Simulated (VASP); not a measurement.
# Si15H2C16 (a cell with a defect) in VASP: further runs

Aim: see how the results for Si15H2C16 (a cell with a defect) move with the level of theory and the settings. Levels: PBE, LDA. Tasks: single point.

All numbers are computed with VASP 6.6.1; they aren't measurements. Logs are shortened: lines on timing, memory, paths and dates and some standing lists are left out, and cuts for length are marked.

### 1 The cell of the first run

The cell holds a defect, 33 atoms: a = 6.188 Å, b = 6.188 Å, c = 10.129 Å, α = 90.00°, β = 90.00°, γ = 120.00°.

### 2 Single point, PBE

File INCAR:

```
SYSTEM = Si15H2C16
  ALGO = Normal
  EDIFF = 1E-6
  ENCUT = 520
  GGA = PE
  GGA_COMPAT = .False.
  ISIF = 2
  ISMEAR = -1
  LASPH = .True.
  LCHARG = .False.
  LREAL = Auto
  LWAVE = .False.
  NBANDS = 85
  NELECT = 124.0
  NELM = 120
  PREC = Accurate
  SIGMA = 0.01
```

File KPOINTS:

```
k-points
0
Gamma
  1 1 1
  0 0 0
```

File POSCAR:

```
Si15H2C16
1.0
    6.1879230256      0.0000000581      0.0000000000
   -3.0939615631      5.3588985078      0.0000000000
    0.0000000000      0.0000000000     10.1287833594
Si C H
15 16 2
Direct
    0.3315829850      0.1631900359      0.9387063801
    0.0024550620      0.0004593252      0.6899659720
   -0.0073524908     -0.0064336888      0.1878105725
    0.3310929339      0.6686031000      0.9388105237
    0.1709951601      0.8408862441      0.4391128795
   -0.0001250221      0.4940982714      0.6880687728
   -0.0080251882      0.5110316135      0.1899157993
    0.8295489907      0.1642079177      0.9374091864
    0.6634482402      0.3297961769      0.4378854536
    0.5018884981     -0.0006996787      0.6891243574
    0.4968675526      0.0021014769      0.1871009355
    0.8273814153      0.6644385485      0.9394141285
    0.6822484063      0.8550208849      0.4393578538
    0.4888199326      0.4928792803      0.6949777825
    0.5064551335      0.5099915908      0.1894160599
    0.3335147855      0.1617554470      0.7521913683
    0.1619767756      0.3389220308      0.2199423141
    0.0093005426      0.0016383678      0.5040525552
   -0.0030927619     -0.0006465126     -0.0009014259
    0.3320463081      0.6659514196      0.7517727470
    0.1662129683      0.8405048688      0.2515089261
   -0.0001943278      0.5127601646      0.5019057766
   -0.0027874798      0.4983808861     -0.0003042263
    0.8344279073      0.1629712511      0.7509762045
    0.6606246643      0.3356252072      0.2513998050
    0.5021548784      0.0025104715      0.5026767191
    0.4987522668      0.0007872591      0.0021354108
    0.8341446591      0.6610567635      0.7470299812
    0.6638335531      0.8391009580      0.2517795399
    0.5614866450      0.5370865214      0.5153376750
    0.4937780940      0.4984375788     -0.0003338805
    0.1371290997      0.1993203683      0.4773616879
    0.0891978670      0.4216827575      0.4496691903
```

Potentials or basis: VASP PAW PBE potentials, release 64 (Si, C, H).

The run is started by

```
cat potpaw_PBE.64/Si/POTCAR potpaw_PBE.64/C/POTCAR potpaw_PBE.64/H/POTCAR > POTCAR
mpirun -np 1 vasp_gam > vasp.out
```

OUTCAR:

```text
SYSTEM = Si15H2C16
   EDIFF = 1E-6
   ENCUT = 520
   GGA = PE
   ISIF = 2
   ISMEAR = -1
   LASPH = .True.
   LREAL = Auto
   NELECT = 124.0
   NELM = 120
   PREC = Accurate

 ion  position               nearest neighbor table
   1  0.332  0.163  0.939-  27 1.88  16 1.89  19 1.90  31 1.90  14 3.04   4 3.06  11 3.06   2 3.08
                             8 3.08  12 3.08  10 3.10  12 3.10   3 3.11   8 3.11   4 3.13  15 3.15
   2  0.002  0.000  0.690-  24 1.88  16 1.88  18 1.88  28 1.91  14 3.03   6 3.06  13 3.07   1 3.08
                             8 3.09   5 3.09  10 3.09  10 3.09  12 3.10   6 3.13
   3  0.993  0.994  0.188-  21 1.87  29 1.88  17 1.88  19 1.91   7 2.98  15 3.00  13 3.04  12 3.07
                            11 3.09  11 3.09   8 3.10   5 3.10   1 3.11
   4  0.331  0.669  0.939-  31 1.89  27 1.89  23 1.89  20 1.89  14 3.05   1 3.06   8 3.08  12 3.08
                            11 3.09  10 3.09   6 3.10  12 3.10  15 3.11   8 3.11   7 3.13   1 3.13
   5  0.171  0.841  0.439-  18 1.85  22 1.87  26 1.89  21 1.90   9 3.04  13 3.07   7 3.08   2 3.09
                            10 3.09  11 3.09   3 3.10  13 3.12   6 3.13
   6  1.000  0.494  0.688-  28 1.88  24 1.89  22 1.89  20 1.89  14 3.03   2 3.06  10 3.07   8 3.08
                             4 3.10   9 3.11  10 3.12   2 3.13   5 3.13  12 3.14
   7  0.992  0.511  0.190-  17 1.86  21 1.87  25 1.88  23 1.93   3 2.98  15 3.00  12 3.06   9 3.07
                            11 3.08   5 3.08  11 3.11   4 3.13
   8  0.830  0.164  0.937-  19 1.89  24 1.89  27 1.89  23 1.90  10 3.07   4 3.08   1 3.08   6 3.08
                            12 3.09   2 3.09  11 3.09  12 3.10   3 3.10   1 3.11   4 3.11
   9  0.663  0.330  0.438-  30 1.86  26 1.87  25 1.89  22 1.92  13 3.00   5 3.04   7 3.07  11 3.09
                            15 3.10  10 3.10   6 3.11
  10  0.502  0.999  0.689-  16 1.88  26 1.89  24 1.89  20 1.90   8 3.07   6 3.07  13 3.07   4 3.09
                             5 3.09   2 3.09   2 3.09  14 3.09  14 3.10   1 3.10   9 3.10   6 3.12
  11  0.497  0.002  0.187-  27 1.87  29 1.89  21 1.89  25 1.90   1 3.06  15 3.08   7 3.08   4 3.09
                             9 3.09   5 3.09   3 3.09   8 3.09   3 3.09   7 3.11  15 3.11  13 3.12
  12  0.827  0.664  0.939-  31 1.89  19 1.89  23 1.90  28 1.95   7 3.06  15 3.06  14 3.07   3 3.07
                             4 3.08   1 3.08   8 3.09   8 3.10   2 3.10   1 3.10   4 3.10   6 3.14
  13  0.682  0.855  0.439-  26 1.87  18 1.87  30 1.88  29 1.90   9 3.00   3 3.04   2 3.07   5 3.07
                            10 3.07  11 3.12   5 3.12  15 3.13
  14  0.489  0.493  0.695-  20 1.86  30 1.86  16 1.87  28 1.92   2 3.03   6 3.03   1 3.04   4 3.05
                            12 3.07  10 3.09  10 3.10
  15  0.506  0.510  0.189-  25 1.87  17 1.87  29 1.87  31 1.92   3 3.00   7 3.00  12 3.06  11 3.08
                             9 3.10   4 3.11  11 3.11  13 3.13   1 3.15
  16  0.334  0.162  0.752-  14 1.87   2 1.88  10 1.88   1 1.89
  17  0.162  0.339  0.220-   7 1.86  15 1.87   3 1.88
  18  0.009  0.002  0.504-  32 1.11   5 1.85  13 1.87   2 1.88
  19  0.997  0.999  0.999-   8 1.89  12 1.89   1 1.90   3 1.91
  20  0.332  0.666  0.752-  14 1.86   6 1.89   4 1.89  10 1.90
  21  0.166  0.841  0.252-   3 1.87   7 1.87  11 1.89   5 1.90
  22  1.000  0.513  0.502-  33 1.10   5 1.87   6 1.89   9 1.92
  23  0.997  0.498  1.000-   4 1.89   8 1.90  12 1.90   7 1.93
  24  0.834  0.163  0.751-   2 1.88   6 1.89   8 1.89  10 1.89
  25  0.661  0.336  0.251-  15 1.87   7 1.88   9 1.89  11 1.90
  26  0.502  0.003  0.503-  13 1.87   9 1.87   5 1.89  10 1.89
  27  0.499  0.001  0.002-  11 1.87   1 1.88   8 1.89   4 1.89
  28  0.834  0.661  0.747-   6 1.88   2 1.91  14 1.92  12 1.95
  29  0.664  0.839  0.252-  15 1.87   3 1.88  11 1.89  13 1.90
  30  0.561  0.537  0.515-  14 1.86   9 1.86  13 1.88
  31  0.494  0.498  1.000-   4 1.89  12 1.89   1 1.90  15 1.92
  32  0.137  0.199  0.477-  18 1.11
  33  0.089  0.422  0.450-  22 1.10

  LATTYP: Found a hexagonal cell.
 ALAT       =     6.1879230256
 C/A-ratio  =     1.6368631797

  Lattice vectors:

 A1 = (   6.1879230256,   0.0000000581,   0.0000000000)
 A2 = (  -3.0939615631,   5.3588985078,   0.0000000000)
 A3 = (   0.0000000000,   0.0000000000,  10.1287833594)

Analysis of symmetry for initial positions (statically):
=====================================================================
 Subroutine PRICEL returns:
 Original cell was already a primitive cell.

 Routine SETGRP: Setting up the symmetry group for a
 hexagonal supercell.

 Subroutine GETGRP returns: Found  1 space group operations
 (whereof  1 operations were pure point group operations)
 out of a pool of 24 trial point group operations.

The static configuration has the point symmetry C_1 .

Analysis of symmetry for dynamics (positions and initial velocities):
=====================================================================
 Subroutine PRICEL returns:
 Original cell was already a primitive cell.

[... 103 lines left out ...]
 Grid dimensions read from file:
 generate k-points for:    1    1    1

 Generating k-lattice:

  Cartesian coordinates                     Fractional coordinates (reciprocal lattice)
     0.161605112  0.093302757  0.000000000     1.000000000  0.000000000  0.000000000
    -0.000000002  0.186605511  0.000000000     0.000000000  1.000000000  0.000000000
     0.000000000  0.000000000  0.098728541     0.000000000  0.000000000  1.000000000

  Length of vectors
     0.186605511  0.186605511  0.098728541

  Shift w.r.t. Gamma in fractional coordinates (k-lattice)
     0.000000000  0.000000000  0.000000000

 Subroutine IBZKPT returns following result:
 ===========================================

 Found      1 irreducible k-points:

 Following reciprocal coordinates:
            Coordinates               Weight
  0.000000  0.000000  0.000000      1.000000
   k-points           NKPTS =      1   k-points in BZ     NKDIM =      1   number of bands    NBANDS=     85
   number of dos      NEDOS =    301   number of ions     NIONS =     33
   total plane-waves  NPLWV = 184320
   dimension x,y,z NGX =    48 NGY =   48 NGZ =   80
   dimension x,y,z NGXF=    96 NGYF=   96 NGZF=  160
   ions per type =              15  16   2
   NGX,Y,Z   is equivalent  to a cutoff of  12.90, 12.90, 13.13 a.u.
   NGXF,Y,Z  is equivalent  to a cutoff of  25.79, 25.79, 26.26 a.u.
 SYSTEM =  Si15H2C16
   PREC   = accura    normal or accurate (medium, high low for compatibility)
   ISTART =      0    job   : 0-new  1-cont  2-samecut
   ICHARG =      2    charge: 1-file 2-atom 10-const
   ISPIN  =      1    spin polarized calculation?
   LNONCOLLINEAR =      F non collinear calculations
   LSORBIT =      F    spin-orbit coupling
   LASPH  =      T    aspherical Exc in radial PAW
   ENCUT  =  520.0 eV  38.22 Ry    6.18 a.u.  11.51 11.51 18.83*2*pi/ulx,y,z
   NELM   =    120;   NELMIN=  2; NELMDL= -5     # of ELM steps
   EDIFF  = 0.1E-05   stopping-criterion for ELM
   LREAL  =      T    real-space projection
   EDIFFG = 0.1E-04   stopping-criterion for IOM
   NSW    =      0    number of steps for IOM
   IBRION =     -1    ionic relax: 0-MD 1-quasi-New 2-CG
   NFREE  =      0    steps in history (QN), initial steepest desc. (CG)
   ISIF   =      2    stress and relaxation
   ISYM   =      2    0-nonsym 1-usesym 2-fastsym
   POTIM  = 0.5000    time-step for ionic-motion
   TEBEG  =    0.0;   TEEND  =   0.0 temperature during run
   PSTRESS=    0.0 pullay stress
   NELECT =     124.0000    total number of electrons
   NUPDOWN=      -1.0000    fix difference up-down
   EMIN   =  10.00;   EMAX   =-10.00  energy-range for DOS
   EFERMI =   0.00;   METHOD = LEGACY
   ISMEAR =    -1;   SIGMA  =   0.01  broadening in eV -4-tet -1-fermi 0-gaus
   EFERMI_NEDOS =   21; number of points for ismear=-14 and -15
   IALGO  =     38    algorithm
   IMIX   =      4    mixing-type and parameters
     AMIX     =   0.40;   BMIX     =  1.00
     AMIX_MAG =   1.60;   BMIX_MAG =  1.00
  volume/ion in A,a.u.               =      10.18        68.68
  Fermi-wavevector in a.u.,A,eV,Ry     =   1.174418  2.219329 18.765950  1.379258
  Thomas-Fermi vector in A             =   2.310816
   LORBIT       =      0    0 simple, 1 ext, 2 COOP (PROOUT), +10 PAW based schemes
   GGA     = PE    functional components
   LHFCALC =     F    Hartree Fock is set to
   AEXX    =    0.0000 exact exchange contribution
   IVDW    =     0    specifies the selected vdW correction
   LEPSILON=     F    determine dielectric tensor
   LRPA    =     F    only Hartree local field effects (RPA)
 non-spin polarized calculation
  energy-cutoff  :      520.00
  volume of cell :      335.88
 maximum number of plane-waves:      4519
 NGX is ok and might be reduce to    48

 number of electron     124.0000000 magnetization

 Free energy of the ion-electron system (eV)
  ---------------------------------------------------
  ext. energy  EPLUGINS =         0.00000000
  ---------------------------------------------------
  free energy    TOTEN  =      -235.94657055 eV

  energy without entropy =     -235.94655495  energy(sigma->0) =     -235.94656275

 E-fermi :   7.7369     XC(G=0): -10.9945

 val. band max:        7.6341793104   @ k =   0.0000   0.0000   0.0000
 cond. band min:       7.8396194531   @ k =   0.0000   0.0000   0.0000
 fundamental gap:      0.2054401427
 Fermi energy:         7.7368994511

 k-point     1 :       0.0000    0.0000    0.0000
  band No.  band energies     occupation
      1      -7.6751      2.00000
      2      -6.5711      2.00000
      3      -6.4193      2.00000
      4      -4.5225      2.00000
      5      -4.4087      2.00000
      6      -4.3331      2.00000
[... 66 lines left out ...]
     73      12.0903      0.00000
     74      12.3125      0.00000
 [bands above 74 left out]

------------------------ aborting loop because EDIFF is reached ----------------------------------------

  FORCE on cell =-STRESS in cart. coord.  units (eV):
  Direction    XX          YY          ZZ          XY          YZ          ZX
  --------------------------------------------------------------------------------------
  -------------------------------------------------------------------------------------
  Total       -1.0753431      1.8933032    -31.1055551     -4.7394623      1.1200838      2.2705954
  in kB       -5.1295576      9.0313577   -148.3784461    -22.6079892      5.3429778     10.8311011
  external PRESSURE =     -48.1588820 kB  Pullay stress =       0.0000000 kB

 VOLUME and BASIS-vectors are now :
 -----------------------------------------------------------------------------
  energy-cutoff  :      520.00
  volume of cell :      335.88
      direct lattice vectors                 reciprocal lattice vectors
     6.187923026  0.000000058  0.000000000     0.161605112  0.093302757  0.000000000
    -3.093961563  5.358898508  0.000000000    -0.000000002  0.186605511  0.000000000
     0.000000000  0.000000000 10.128783359     0.000000000  0.000000000  0.098728541

 POSITION                                       TOTAL-FORCE (eV/Angst)
 -----------------------------------------------------------------------------------
      1.54691      0.87452      9.50795        -0.219973      0.179215      0.736329
      0.01377      0.00246      6.98852         0.045954     -0.374298      0.710280
      3.06837      5.32442      1.90229         0.016975      1.204187      0.320381
     -0.01985      3.58298      9.50901        -0.038776     -0.131323      0.688589
     -1.54356      4.50622      4.44768         0.281114     -0.318936     -0.259781
      4.65843      2.64782      6.96930         0.038156      0.016602      0.635336
[... 25 lines left out ...]
      0.23185      1.06814      4.83509        -0.405135     -0.891638      0.025676
     -0.75272      2.25976      4.55460        -0.358495      0.027393      0.075604
 -----------------------------------------------------------------------------------
    total drift:                                0.026707      0.026494     -0.037530

  FREE ENERGIE OF THE ION-ELECTRON SYSTEM (eV)
  ---------------------------------------------------
  free  energy   TOTEN  =      -235.9465705490 eV

  energy  without entropy=     -235.9465549543  energy(sigma->0) =     -235.94656275
```

Wall time 2.4 min (1 thread of Intel Xeon (Emerald Rapids), shared host); peak memory 0.4 GiB.

Results:

```
Free energy   : -235.9466 eV
Largest force : 1.246 eV/Å
```

Forces in eV/Å, atoms in the order of the input:
```
Si  -0.220  0.179  0.736
Si   0.046 -0.374  0.710
Si   0.017  1.204  0.320
Si  -0.039 -0.131  0.689
Si   0.281 -0.319 -0.260
Si   0.038  0.017  0.635
Si   0.923 -0.476  0.184
Si   0.388  0.354  0.820
Si  -0.244  0.222 -0.282
Si  -0.010 -0.124  0.453
Si   0.001  0.236  0.568
Si   0.506  0.210  0.816
Si  -0.584 -0.749 -0.554
Si   0.522  0.210  0.135
Si  -0.694 -0.457  0.526
C   -0.352  0.232 -0.508
C    0.071 -0.107 -1.165
C    0.726  0.474  0.230
C   -0.017 -0.422 -0.780
C   -0.193 -0.093 -0.504
C   -0.328 -0.435 -0.038
C   -0.232  0.531 -0.213
C   -0.339  0.147 -0.713
C   -0.170  0.004 -0.641
C    0.175  0.151  0.054
C   -0.220  0.222 -0.723
C   -0.035 -0.150 -0.454
C   -0.122  0.371 -0.351
C    0.505 -0.131  0.111
C    0.427  0.135  0.413
C   -0.064 -0.068 -0.317
H   -0.405 -0.892  0.026
H   -0.358  0.027  0.076
```

Levels at points of the mesh, in eV from the Fermi level:
| k point | band 58 | band 59 | band 60 | band 61 | band 62 | band 63 | band 64 | band 65 | band 66 | band 67 |
| --- | --- | --- | --- | --- | --- | --- | --- | --- | --- | --- |
| (0.00, 0.00, 0.00) | -0.74 | -0.67 | -0.63 | -0.22 | -0.10 | 0.10 | 0.67 | 2.05 | 2.39 | 2.49 |

Caveat: the k points lie up to 1.17 Å⁻¹ apart, too coarse for converged energies, forces and pressures; the cell carries a net charge on a neutralising background, which shifts energy and pressure; the cell is charged against a uniform background, so pressure and absolute levels hang on convention.

### 3 Single point, LDA

File INCAR:

```
SYSTEM = Si15H2C16
ALGO = Normal ; EDIFF = 1E-6
ENCUT = 520 ; GGA = CA
GGA_COMPAT = .FALSE. ; ISIF = 2
ISMEAR = -1 ; LASPH = .TRUE.
LCHARG = .FALSE. ; LREAL = Auto
LWAVE = .FALSE. ; NBANDS = 85
NELECT = 128.0 ; NELM = 120
PREC = Accurate ; SIGMA = 0.01
```

File KPOINTS:

```
Automatic mesh
0
Gamma
  1 1 1
  0.25 0.25 0.25
```

File POSCAR:

```
Si15H2C16
1.0
    6.1879230256      0.0000000581      0.0000000000
   -3.0939615631      5.3588985078      0.0000000000
    0.0000000000      0.0000000000     10.1287833594
Si C H
15 16 2
Direct
    0.3333356340      0.1654963351      0.9369376362
   -0.0019968054     -0.0066267656      0.6866733258
    0.0005506776      0.0089677864      0.1896530243
    0.3329847488      0.6629300262      0.9376685034
    0.1616435872      0.8311669368      0.4382657690
   -0.0013501425      0.4986929733      0.6863167239
    0.0000407350      0.4949455459      0.1903889391
    0.8347477147      0.1651955337      0.9381078567
    0.6587271280      0.3391371875      0.4387926440
    0.4985716384     -0.0027226366      0.6856081359
    0.4974439589     -0.0000514996      0.1898535978
    0.8334699963      0.6641389655      0.9366222511
    0.6611272409      0.8254853707      0.4388597458
    0.5000804451      0.4986466274      0.6801353489
    0.4864822335      0.4946789061      0.1906917227
    0.3340141288      0.1642390575      0.7498035238
    0.1604130487      0.3334562254      0.2414525451
   -0.0055505413     -0.0111235739      0.5031802581
   -0.0015993358     -0.0040715795     -0.0006860291
    0.3338748217      0.6633902721      0.7500985498
    0.1617996788      0.8339316567      0.2498843942
   -0.0085328776      0.5036433100      0.5025787277
   -0.0018296182      0.5004047315     -0.0000250264
    0.8334981920      0.1628127183      0.7501103445
    0.6624749709      0.3348792568      0.2498800820
    0.4984241313     -0.0002553672      0.5001276315
    0.4990607456     -0.0014917810      0.0009586561
    0.8324636888      0.6620274985      0.7521668274
    0.6627277920      0.8336070385      0.2487252255
    0.5075071875      0.5065416354      0.5018968035
    0.5020138004      0.4992981518     -0.0001431167
    0.1309697744      0.1874617852      0.4738095406
    0.1033221896      0.4248793448      0.4642780335
```

Potentials or basis: VASP PAW LDA potentials, release 64 (Si, C, H).

The run is started by

```
cat potpaw_LDA.64/Si/POTCAR potpaw_LDA.64/C/POTCAR potpaw_LDA.64/H/POTCAR > POTCAR
mpirun -np 1 vasp_std > vasp.out
```

It took 4.1 min on 1 thread of Intel Xeon 8481C, shared host; peak memory 0.39 GiB.

The run converged. Its results:

```yaml
Free_energy: -252.0614 eV
Largest_force: 0.671 eV/Å
```

Forces in eV/Å, atoms in the order of the input:
```
Si  -0.106  0.064  0.027
Si   0.094 -0.022  0.002
Si  -0.063  0.051  0.047
Si  -0.072  0.064 -0.046
Si   0.119 -0.111  0.058
Si   0.099 -0.041 -0.077
Si  -0.142  0.092 -0.074
Si  -0.122  0.044 -0.046
Si   0.075 -0.031  0.080
Si   0.098 -0.029 -0.033
Si  -0.142  0.095 -0.014
Si  -0.150  0.063 -0.010
Si   0.061  0.061 -0.101
Si   0.045 -0.055 -0.051
Si  -0.093  0.035  0.042
C   -0.147  0.063 -0.021
C    0.267 -0.154 -0.141
C    0.017 -0.067  0.074
C    0.063 -0.060  0.022
C   -0.150  0.081  0.042
C    0.189 -0.082 -0.060
C   -0.564  0.307  0.195
C    0.061 -0.083 -0.030
C   -0.152  0.086  0.025
C    0.136 -0.123 -0.080
C   -0.087  0.063  0.065
C    0.071 -0.032  0.016
C   -0.112  0.101  0.017
C    0.194 -0.115  0.153
C    0.129 -0.048  0.183
C    0.019 -0.009  0.023
H   -0.135 -0.026 -0.083
H    0.503 -0.181 -0.202
```

Levels at points of the mesh, in eV from the Fermi level:
```
           k point  band 60  band 61  band 62  band 63  band 64  band 65  band 66  band 67  band 68  band 69
(0.25, 0.25, 0.25)    -2.42    -2.24    -1.96    -1.05    -0.44     2.20     2.56     2.69     2.83     3.01
```

Caveat: the k points lie up to 0.59 Å⁻¹ apart; the cell carries a net charge on a neutralising background, which shifts energy and pressure; the cell is charged against a uniform background, so pressure and absolute levels hang on convention.

(Continued in part 2 of 2.)
